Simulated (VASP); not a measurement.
Wanted: the native input for a VASP 6.6.1 run.

```
Task                   : electric field gradients
Functional             : PBE
Potentials or basis    : VASP PAW PBE potentials, release 64 (Cs_sv)
Cutoff                 : 520 eV
k mesh                 : 7 × 7 × 7
Occupations            : fermi-dirac, width 0.05 eV
Spin                   : no spin polarisation
Dipole correction      : no
Further INCAR settings : ALGO = Normal; EDIFF = 1e-08; NBANDS = 10
```

The structure of Cs lies in POSCAR:

```
Cs
1.0
   -3.0225000000      3.0225000000      3.0225000000
    3.0225000000     -3.0225000000      3.0225000000
    3.0225000000      3.0225000000     -3.0225000000
Cs
1
Direct
    0.0000000000      0.0000000000      0.0000000000
```

One way to write it, as run:

INCAR

```
SYSTEM = Cs
ALGO     = Normal         ! electronic algorithm
EDIFF    = 1E-8           ! SCF threshold, eV
ENCUT    = 520            ! plane-wave cutoff, eV
GGA      = PE             ! functional
ISIF     = 2              ! what is computed and relaxed
ISMEAR   = -1             ! smearing method
LASPH    = .TRUE.         ! aspherical terms in the spheres
LCHARG   = .FALSE.        ! write CHGCAR
LEFG     = .TRUE.       
LREAL    = .FALSE.        ! projectors in reciprocal space
LWAVE    = .FALSE.        ! write WAVECAR
NBANDS   = 10             ! bands
NELM     = 60             ! most SCF steps
PREC     = Accurate       ! precision mode
SIGMA    = 0.05           ! smearing width, eV
```

KPOINTS

```
k-points
0
G
  7 7 7
  0 0 0
```

Potentials or basis: VASP PAW PBE potentials, release 64 (Cs_sv).

Command:

```sh
$ cat potpaw_PBE.64/Cs_sv/POTCAR > POTCAR
$ mpirun -np 1 vasp_std > vasp.out
```

Results of the run:

| Item | Value |
| --- | --- |
| Pressure | 0.1 GPa |
| Band gap on the k mesh | zero (an odd number of electrons rules out a gap without spin polarisation) |
| Largest electric field gradient by atom | under 0.05 V/Å² on every atom |

Caveat: spin-orbit coupling is left out, which moves the levels of the heavy elements.

Run time: 10 s on 1 thread of Intel(R) Xeon(R) 6975P-C (Granite Rapids), with other jobs on the host, peak memory 0.23 GiB.
